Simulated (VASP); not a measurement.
Al3BSb2:

```
CELL_PARAMETERS angstrom
5.02848 0.00000 0.00000
-2.51424 4.35479 0.00000
0.00000 0.00000 5.76262
ATOMIC_POSITIONS crystal
Al 0.84073 0.15927 0.00000
Al 0.84073 0.68145 0.00000
Al 0.31855 0.15927 0.00000
B 0.33333 0.66667 0.50000
Sb 0.33333 0.66667 0.00000
Sb 0.66667 0.33333 0.50000
```

The cell was generated, and may not be a known phase.

| Property | Result |
| --- | --- |
| Program | VASP 6.6.1 |
| Task | relaxation of cell and atoms |
| Functional | PBE |
| Potentials or basis | VASP PAW PBE potentials, release 64 (Al, B, Sb) |
| Cutoff | 500 eV |
| k mesh | 4 × 4 × 3 |
| Occupations | gaussian, width 0.2 eV |
| Spin | no spin polarisation |

At the start: pressure 13.3 GPa; volume 21.03 Å³/atom.

Question: How do energy, volume and symmetry change on relaxing?

Answer: Over 15 steps the energy falls by 519.6 meV/atom and the volume is 23.44 Å³/atom (+11.4 %); space group P-6m2 (No. 187, to 0.1 Å) before and after.

The path:
| step | energy change (eV) | largest force (eV/Å) | pressure (GPa) | volume (Å³) |
| --- | --- | --- | --- | --- |
| 1 | 0.0000 | 1.8989 | 13.30 | 126.19 |
| 2 | -1.9111 | 0.2357 | -4.44 | 159.11 |
| 3 | -1.9433 | 0.0441 | -2.65 | 151.64 |
| 4 | -1.9493 | 0.0916 | -3.12 | 153.40 |
| 5 | -2.3068 | 0.4031 | -1.77 | 145.26 |
| 6 | -2.4962 | 0.6810 | 0.42 | 138.30 |
| 7 | -2.5253 | 1.3673 | 8.15 | 124.20 |
| 8 | -2.5550 | 0.9357 | 2.72 | 132.96 |
| 9 | -2.8861 | 0.6691 | 2.19 | 133.48 |
| 10 | -3.0249 | 0.4297 | 3.24 | 133.61 |
| 11 | -3.0372 | 0.4444 | 2.98 | 133.62 |
| 12 | -3.1107 | 0.1310 | -0.34 | 140.84 |
| 13 | -3.1111 | 0.1502 | -0.13 | 140.32 |
| 14 | -3.1166 | 0.1003 | -0.10 | 140.50 |
| 15 | -3.1177 | 0.0694 | -0.07 | 140.63 |

Final structure:
```
Al B Sb
1.0
     6.04084    0.00000    0.00000
    -3.02042    5.23152    0.00000
     0.00000    0.00000    4.44980
Al B Sb
3 1 2
Direct
  0.84060 0.15940 0.00000
  0.84060 0.68120 0.00000
  0.31880 0.15940 0.00000
  0.33333 0.66667 0.50000
  0.33333 0.66667 0.00000
  0.66667 0.33333 0.50000
```

Caveat: the k points lie up to 0.47 Å⁻¹ apart in the final cell; a cell axis changed by over 15 % at a fixed basis, so the end point is rough; the relaxation stopped at a loose force limit of 0.08 eV/Å, so its end isn't a converged minimum.

Time and hardware: the PBE cell relaxation behind this (6 atoms in its input) took 5.3 min of wall time on one MPI rank of Intel Xeon 8481C. Launch command: `mpirun -np 1 vasp_std > vasp.out`. The host was shared with other jobs.
